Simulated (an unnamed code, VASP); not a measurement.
One calculation of GaSb, two programs

The input INCAR:

```
  PREC = Accurate
  ENCUT = 600
  EDIFF = 1E-7
  ISMEAR = -1
  SIGMA = 0.08
  LREAL = F
  LASPH = T
  NELM = 60
  ALGO = Normal
  ISIF = 3
  LWAVE = F
  LCHARG = F
  GGA = PE
  IBRION = 2
  NSW = 60
  EDIFFG = -0.005
```

KPOINTS

```
regular mesh
0
Gamma
  13 13 13
```

The input POSCAR:

```
GaSb
1.0
    0.0000000000      2.7216090333      2.7216090333
    2.7216090333      0.0000000000      2.7216090333
    2.7216090333      2.7216090333      0.0000000000
Ga Sb
1 1
Direct
    0.0000000000      0.0000000000      0.0000000000
    0.5000000000      0.5000000000      0.5000000000
```

Input for the unnamed code:

```yaml
crystal:
  lattice:
    - [0.0, 2.7216090333, 2.7216090333]
    - [2.7216090333, 0.0, 2.7216090333]
    - [2.7216090333, 2.7216090333, 0.0]
  atoms:
    - { symbol: Ga, position: [0.0, 0.0, 0.0] }
    - { symbol: Sb, position: [0.5, 0.5, 0.5] }
kpoints:
  mp_grid: { grid: [13, 13, 13] }
scf:
  occupations: { method: fermi_dirac, width: 0.08 }
hamiltonian:
  xc: pbe
  pseudopotentials: { kind: paw }
output:
  forces: true
  stress: true
relax:
  f_tol: 0.005
  max_steps: 40
  cell: {}
```

Alike in both runs: task relaxation of cell and atoms; functional PBE; k mesh 13 × 13 × 13; occupations fermi-dirac, width 0.08 eV; no spin polarisation.

|  | VASP | unnamed code |
| --- | --- | --- |
| version | VASP 6.6.1 | unnamed code |
| potentials or method | VASP PAW PBE potentials, release 64 (Ga_d, Sb) | PAW with the unnamed code's default frozen-core files, scalar-relativistic |
| plane-wave cutoff (eV) | 600 | 420 |
| valence electrons in the cell | 18 | 28 |

The unnamed code gave:

```
relaxed volume (Å³/atom)                                     : 24.37
relaxed cell length with the largest relative difference (Å) : 4.100
```

**Question.** What did VASP give for the same quantities?

**Answer.** Relaxed volume (Å³/atom): 24.39; relaxed cell length with the largest relative difference (Å): 4.101.

VASP's potentials hold 18 valence electrons a cell and the unnamed code's 28, so a difference there can come from the potentials and not from the codes.

Spin-orbit coupling is off throughout. Noted on VASP's run: the volume moved by over 15 %.

Run times:

- unnamed code: 23 s of wall time on 1 thread of an Arm Neoverse V2, started by `dft run input.yaml --threads 1 --pin off --max-ram 2048MiB --backend cpu --events-out ev --progress --plain --runs-dir out`.

Each time is that of a single run on a shared host, so it is rough. The unnamed code's time covers its whole relaxation, of 8 steps. The unnamed code was a development build. These times show the scale of the cost.
